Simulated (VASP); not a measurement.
# Y (Fm-3m) in VASP: a series of runs

The runs below take Y through single point, relaxation of cell and atoms, with LDA.

Program: VASP 6.6.1. These are calculated values, not measurements. Logs are shortened: lines on timing, memory, paths and dates and some standing lists are left out, and cuts for length are marked.

## 1. The cell of the first run

It takes space group Fm-3m (No. 225, cubic). Conventional cell: a = 4.907 Å, b = 4.907 Å, c = 4.907 Å, α = 90.00°, β = 90.00°, γ = 90.00°. Y (site symmetry m-3m) has 12 Y at 3.47 Å within 4.6 Å.

This isn't the form of Y at room conditions, which is hcp.

## 2. Single point, LDA, non-collinear spin, zero start, spin-orbit coupling

INCAR

```
PREC = Accurate
ENCUT = 500
EDIFF = 1E-6
ISMEAR = -1
SIGMA = 0.1
LREAL = F
LASPH = T
NELM = 200
ALGO = Normal
ISIF = 2
LWAVE = F
LCHARG = F
MAGMOM = 0 0 0
LORBIT = 11
LSORBIT = T
GGA_COMPAT = F
LORBMOM = T
LMAXMIX = 4
NBANDS = 22
```

KPOINTS

```
regular mesh
0
Gamma
  11 11 11
```

POSCAR

```
Y
1.0
    0.0000000000      2.4532964697      2.4532964697
    2.4532964697      0.0000000000      2.4532964697
    2.4532964697      2.4532964697      0.0000000000
Y
1
Direct
    0.0000000000      0.0000000000      0.0000000000
```

Potentials or basis: VASP PAW LDA potentials, release 64 (Y_sv).

Launch:

```bash
cat potpaw_LDA.64/Y_sv/POTCAR > POTCAR
mpirun -np 1 vasp_ncl > vasp.out
```

OUTCAR:

```text
PREC = Accurate
   ENCUT = 500
   EDIFF = 1E-6
   ISMEAR = -1
   LREAL = F
   LASPH = T
   NELM = 200
   ISIF = 2
   LORBIT = 11
   LSORBIT = T

 ion  position               nearest neighbor table
   1  0.000  0.000  0.000-

  LATTYP: Found a face centered cubic cell.
 ALAT       =     4.9065929394

  Lattice vectors:

 A1 = (   0.0000000000,   2.4532964697,   2.4532964697)
 A2 = (   2.4532964697,   0.0000000000,   2.4532964697)
 A3 = (   2.4532964697,   2.4532964697,   0.0000000000)

Analysis of symmetry for initial positions (statically):
=====================================================================
 Subroutine PRICEL returns:
 Original cell was already a primitive cell.

 Routine SETGRP: Setting up the symmetry group for a
 face centered cubic supercell.

 Subroutine GETGRP returns: Found 48 space group operations
 (whereof 48 operations were pure point group operations)
 out of a pool of 48 trial point group operations.

The static configuration has the point symmetry O_h .

Analysis of symmetry for dynamics (positions and initial velocities):
=====================================================================
 Subroutine PRICEL returns:
 Original cell was already a primitive cell.

 Routine SETGRP: Setting up the symmetry group for a
 face centered cubic supercell.

 Subroutine GETGRP returns: Found 48 space group operations
 (whereof 48 operations were pure point group operations)
 out of a pool of 48 trial point group operations.

The dynamic configuration has the point symmetry O_h .

Analysis of structural, dynamic, and magnetic symmetry:
=====================================================================
 Subroutine PRICEL returns:
 Original cell was already a primitive cell.

 Routine SETGRP: Setting up the symmetry group for a
 face centered cubic supercell.

 Subroutine GETGRP returns: Found 48 space group operations
 (whereof 48 operations were pure point group operations)
 out of a pool of 48 trial point group operations.

The overall configuration has the point symmetry O_h .

 Subroutine INISYM returns: Found 48 space group operations
 (whereof 48 operations are pure point group operations),
 and found     1 'primitive' translations

----------------------------------------------------------------------------------------

                                     Primitive cell

  volume of cell :      29.5311

  direct lattice vectors                    reciprocal lattice vectors
     0.000000000  2.453296470  2.453296470    -0.203807410  0.203807410  0.203807410
     2.453296470  0.000000000  2.453296470     0.203807410 -0.203807410  0.203807410
     2.453296470  2.453296470  0.000000000     0.203807410  0.203807410 -0.203807410

  length of vectors
     3.469485140  3.469485140  3.469485140     0.353004789  0.353004789  0.353004789

  position of ions in fractional coordinates (direct lattice)
     0.000000000  0.000000000  0.000000000

  ion indices of the primitive-cell ions
   primitive index   ion index
                 1           1

----------------------------------------------------------------------------------------

 KPOINTS: regular mesh

Automatic generation of k-mesh.
 Grid dimensions read from file:
 generate k-points for:   11   11   11

 Generating k-lattice:

  Cartesian coordinates                     Fractional coordinates (reciprocal lattice)
    -0.018527946  0.018527946  0.018527946     0.090909091  0.000000000  0.000000000
     0.018527946 -0.018527946  0.018527946     0.000000000  0.090909091  0.000000000
     0.018527946  0.018527946 -0.018527946     0.000000000  0.000000000  0.090909091

  Length of vectors
     0.032091344  0.032091344  0.032091344

  Shift w.r.t. Gamma in fractional coordinates (k-lattice)
     0.000000000  0.000000000  0.000000000

 Subroutine IBZKPT returns following result:
 ===========================================

 Found     56 irreducible k-points:

 Following reciprocal coordinates:
            Coordinates               Weight
  0.000000  0.000000  0.000000      1.000000
[... 49 lines left out ...]
   ISYM   =      2    0-nonsym 1-usesym 2-fastsym
   POTIM  = 0.5000    time-step for ionic-motion
   TEBEG  =    0.0;   TEEND  =   0.0 temperature during run
   PSTRESS=    0.0 pullay stress
   NELECT =      11.0000    total number of electrons
   NUPDOWN=      -1.0000    fix difference up-down
   EMIN   =  10.00;   EMAX   =-10.00  energy-range for DOS
   EFERMI =   0.00;   METHOD = LEGACY
   ISMEAR =    -1;   SIGMA  =   0.10  broadening in eV -4-tet -1-fermi 0-gaus
   EFERMI_NEDOS =   21; number of points for ismear=-14 and -15
   IALGO  =     38    algorithm
   IMIX   =      4    mixing-type and parameters
     AMIX     =   0.40;   BMIX     =  1.00
     AMIX_MAG =   1.60;   BMIX_MAG =  1.00
  volume/ion in A,a.u.               =      29.53       199.29
  Fermi-wavevector in a.u.,A,eV,Ry     =   1.177911  2.225928 18.877724  1.387474
  Thomas-Fermi vector in A             =   2.314249
   LORBIT       =     11    0 simple, 1 ext, 2 COOP (PROOUT), +10 PAW based schemes
   GGA     = CA    functional components
   LHFCALC =     F    Hartree Fock is set to
   AEXX    =    0.0000 exact exchange contribution
   IVDW    =     0    specifies the selected vdW correction
   LEPSILON=     F    determine dielectric tensor
   LRPA    =     F    only Hartree local field effects (RPA)
  energy-cutoff  :      500.00
  volume of cell :       29.53
 maximum number of plane-waves:      1526
 NGX is ok and might be reduce to    28

 number of electron      11.0000001 magnetization      -0.0000000     -0.0000000     -0.0000000

 number of electron      11.0000001 magnetization       0.0000000      0.0000000      0.0000000

 number of electron      11.0000001 magnetization      -0.0000000      0.0000000     -0.0000000

 number of electron      11.0000001 magnetization       0.0000000     -0.0000000      0.0000000

 Free energy of the ion-electron system (eV)
  ---------------------------------------------------
  ext. energy  EPLUGINS =         0.00000000
  ---------------------------------------------------
  free energy    TOTEN  =        -7.01536104 eV

  energy without entropy =       -6.97048213  energy(sigma->0) =       -6.99292159

 E-fermi :   3.4090     XC(G=0): -10.0611

 val. band max:        3.3675283197   @ k =   0.3636   0.2727   0.0909
 cond. band min:       3.4159464292   @ k =  -0.2727   0.4545   0.1818
 fundamental gap:      0.0484181095
 Fermi energy:         3.4090317333

 k-point     1 :       0.0000    0.0000    0.0000
  band No.  band energies     occupation
      1     -38.8149      1.00000
      2     -38.8149      1.00000
      3     -19.5302      1.00000
      4     -19.5302      1.00000
      5     -18.0621      1.00000
      6     -18.0621      1.00000
[... 589 lines left out ...]
     21      14.0302      0.00000
     22      14.0302      0.00000

 [... further k-points ...]

------------------------ aborting loop because EDIFF is reached ----------------------------------------

  FORCE on cell =-STRESS in cart. coord.  units (eV):
  Direction    XX          YY          ZZ          XY          YZ          ZX
  --------------------------------------------------------------------------------------
  -------------------------------------------------------------------------------------
  Total       -0.0293207     -0.0293207     -0.0293207      0.0000000      0.0000000     -0.0000000
  in kB       -1.5907627     -1.5907627     -1.5907627      0.0000000      0.0000000     -0.0000000
  external PRESSURE =      -1.5907627 kB  Pullay stress =       0.0000000 kB

 VOLUME and BASIS-vectors are now :
 -----------------------------------------------------------------------------
  energy-cutoff  :      500.00
  volume of cell :       29.53
      direct lattice vectors                 reciprocal lattice vectors
     0.000000000  2.453296470  2.453296470    -0.203807410  0.203807410  0.203807410
     2.453296470  0.000000000  2.453296470     0.203807410 -0.203807410  0.203807410
     2.453296470  2.453296470  0.000000000     0.203807410  0.203807410 -0.203807410

 POSITION                                       TOTAL-FORCE (eV/Angst)
 -----------------------------------------------------------------------------------
      0.00000      0.00000      0.00000        -0.000000      0.000000      0.000000
 -----------------------------------------------------------------------------------
    total drift:                               -0.000000     -0.000000     -0.000000

  FREE ENERGIE OF THE ION-ELECTRON SYSTEM (eV)
  ---------------------------------------------------
  free  energy   TOTEN  =        -7.0153610438 eV

  energy  without entropy=       -6.9704821326  energy(sigma->0) =       -6.99292159

 orbital moment (x)

 # of ion     p       d       f       tot
 ------------------------------------------------
  1         0.000  -0.000   0.000  -0.000
 ------------------------------------------------
            0.000  -0.000   0.000  -0.000

 orbital moment (y)

 # of ion     p       d       f       tot
 ------------------------------------------------
  1         0.000   0.000  -0.000   0.000
 ------------------------------------------------
            0.000   0.000  -0.000   0.000

 orbital moment (z)

 # of ion     p       d       f       tot
 ------------------------------------------------
  1         0.000   0.000   0.000   0.000
 ------------------------------------------------
            0.000   0.000   0.000   0.000

 Spin-Orbit-Coupling matrix elements

 Ion:    1  E_soc:     -0.1056113
 l=   1
     0.0000000    -0.0174671    -0.0174671
    -0.0174671     0.0000000    -0.0174671
    -0.0174671    -0.0174671     0.0000000
 l=   2
     0.0000000    -0.0000039     0.0000000    -0.0000039    -0.0001309
    -0.0000039     0.0000000    -0.0000982    -0.0000039    -0.0000327
     0.0000000    -0.0000982     0.0000000    -0.0000982     0.0000000
    -0.0000039    -0.0000039    -0.0000982     0.0000000    -0.0000327
    -0.0001309    -0.0000327     0.0000000    -0.0000327     0.0000000
 l=   3
     0.0000000    -0.0000000     0.0000000     0.0000000     0.0000000     0.0000000     0.0000000
    -0.0000000     0.0000000    -0.0000000     0.0000000    -0.0000000    -0.0000000    -0.0000000
     0.0000000    -0.0000000     0.0000000     0.0000000     0.0000000     0.0000000     0.0000000
     0.0000000     0.0000000     0.0000000     0.0000000     0.0000000     0.0000000     0.0000000
     0.0000000    -0.0000000     0.0000000     0.0000000     0.0000000     0.0000000     0.0000000
     0.0000000    -0.0000000     0.0000000     0.0000000     0.0000000     0.0000000     0.0000000
     0.0000000    -0.0000000     0.0000000     0.0000000     0.0000000     0.0000000     0.0000000

 total charge

# of ion       s       p       d       f       tot
--------------------------------------------------
    1        2.305   6.239   1.063   0.009   9.617

 magnetization (x)

# of ion       s       p       d       f       tot
--------------------------------------------------
    1        0.000   0.000   0.000   0.000   0.000

 magnetization (y)

# of ion       s       p       d       f       tot
--------------------------------------------------
    1        0.000   0.000   0.000   0.000   0.000

 magnetization (z)

# of ion       s       p       d       f       tot
--------------------------------------------------
    1        0.000   0.000   0.000   0.000   0.000
```

Run time: 1.7 min. Hardware: 1 thread of Intel Xeon 8481C, shared host; peak memory 0.24 GiB.

Results:

```yaml
Free_energy: -7.0154 eV
Pressure: -0.2 GPa
Net_moment: 0.00 μB per cell
Valence_electrons_inside_the_program's_atomic_spheres: Y 9.62
```

Moments on the atoms (μB; x, y, z):
```
Y   0.00 0.00 0.00
```

## 3. Relaxation of cell and atoms, LDA

This run uses another cell than the first one, of 33.01 Å³/atom.

INCAR

```
PREC = Accurate ; ENCUT = 500
EDIFF = 1E-7 ; ISMEAR = -1
SIGMA = 0.1 ; LREAL = False
LASPH = True ; NELM = 120
ALGO = Normal ; ISIF = 3
LWAVE = False ; LCHARG = False
IBRION = 2 ; NSW = 80
EDIFFG = -0.01 ; GGA_COMPAT = False
NELMIN = 4
```

KPOINTS is that of step 2.

POSCAR

```
Y
1.0
    0.0000000000      2.5461215815      2.5461215815
    2.5461215815      0.0000000000      2.5461215815
    2.5461215815      2.5461215815      0.0000000000
Y
1
Direct
    0.0000000000      0.0000000000      0.0000000000
```

Potentials or basis: VASP PAW LDA potentials, release 64 (Y_sv).

Launch:

```bash
cat potpaw_LDA.64/Y_sv/POTCAR > POTCAR
mpirun -np 1 vasp_std > vasp.out
```

Run time: 59 s. Hardware: 1 thread of Intel Xeon 8481C, shared host; peak memory 0.17 GiB.

Results (log left out):

```yaml
Free_energy: -6.9628 eV
Relaxed_volume: 29.43 Å³/atom
Relaxed_cell: a = 3.466 Å, b = 3.466 Å, c = 3.466 Å, α = 60.00°, β = 60.00°, γ = 60.00°
Space_group_after_relaxing_to_0.1_Å: Fm-3m (No. 225)
Energy_gained_by_relaxing: 51.4 meV/atom
Ionic_steps: 3
Pressure_after_relaxing: 0.0 GPa
Band_gap_on_the_k_mesh: zero (an odd number of electrons rules out a gap without spin polarisation)
```

The path:
```tsv
step	energy change (eV)	largest force (eV/Å)	pressure (GPa)	volume (Å³)
1	0.0000	0.0000	-4.25	33.01
2	-0.0505	0.0000	0.69	29.01
3	-0.0514	0.0000	0.01	29.43
```

Final structure:
```xyz
1
Lattice="0.0000 2.4505 2.4505 2.4505 0.0000 2.4505 2.4505 2.4505 0.0000" Properties=species:S:1:pos:R:3 pbc="T T T"
Y     0.0000    0.0000    0.0000
```

Levels at points of the mesh, in eV from the Fermi level:
| k point | band 2 | band 3 | band 4 | band 5 | band 6 | band 7 | band 8 | band 9 |
| --- | --- | --- | --- | --- | --- | --- | --- | --- |
| (0.00, 0.00, 0.00) | -21.94 | -21.94 | -21.94 | -4.88 | 1.84 | 1.84 | 1.84 | 4.09 |

The gap in the log of VASP goes by the Fermi energy; the results here count the filled bands.